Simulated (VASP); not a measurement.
Runs of VASP 6.6.1 on F. The structure is monoclinic, space group C2/c (No. 15). Conventional cell: a = 5.500 Å, b = 3.280 Å, c = 7.280 Å, α = 90.00°, β = 102.17°, γ = 90.00°. Within 2.0 Å of F (site symmetry 1) lie 1 F at 1.49 Å. 

| k mesh | smearing | gap on the mesh (eV) | pressure (GPa) | largest force (eV/Å) |
| --- | --- | --- | --- | --- |
| 6 × 6 × 2, shifted | gaussian 0.02 eV | (b) | -6.5 | 2.17 |
| 8 × 8 × 4 | gaussian 0.02 eV | 2.73 | -6.5 | 2.17 |
| 6 × 6 × 4, shifted | gaussian 0.02 eV | 2.80 | -6.5 | 2.17 |
| 4 × 4 × 1 | gaussian 0.02 eV | 2.73 | -6.5 | 2.16 |
| 1 × 1 × 1 | gaussian 0.02 eV | - | 12.2 | 3.09 |
| 10 × 10 × 4 | gaussian 0.02 eV | 2.73 | -6.5 | 2.17 |
| 6 × 6 × 4 | gaussian 0.1 eV | 2.73 | -6.5 | 2.17 |
| 6 × 6 × 4 | gaussian 0.02 eV | 2.73 | -6.5 | 2.17 |
| 4 × 4 × 2 | gaussian 0.02 eV | 2.73 | -6.5 | 2.17 |
| 4 × 4 × 2, shifted | gaussian 0.02 eV | 2.91 | -6.5 | 2.17 |
| 2 × 2 × 1 | gaussian 0.02 eV | 2.73 | (a) | 2.21 |
| 6 × 6 × 2 | gaussian 0.02 eV | 2.73 | -6.5 | 2.17 |

Alike in all rows: task single point; level r2SCAN; potentials or basis VASP PAW PBE potentials, release 64 (F); no spin polarisation; cell as given; cutoff (eV) 520.

Question: Estimate the missing entries.

Answer: (a) -6.1; (b) 2.88.

Caveats: some runs use coarse meshes; the PAW data sets were made with another functional, which shifts forces and pressure a little; the stress differs along the axes, from -16 to -1 GPa (at least some runs); a shifted mesh leaves out Γ, where band edges can lie (at least some runs).

A k mesh can miss the band edges.

Cost: 12 timed runs behind this (r2SCAN single point; inputs of 4 atoms) needed 9.6 s to 3 min of wall time each (median 47 s), on one MPI rank of Intel Xeon 6975P-C (Granite Rapids). Launch command of the longest: `mpirun -np 1 vasp_std > vasp.out`. The hosts were shared, so the times are rough.
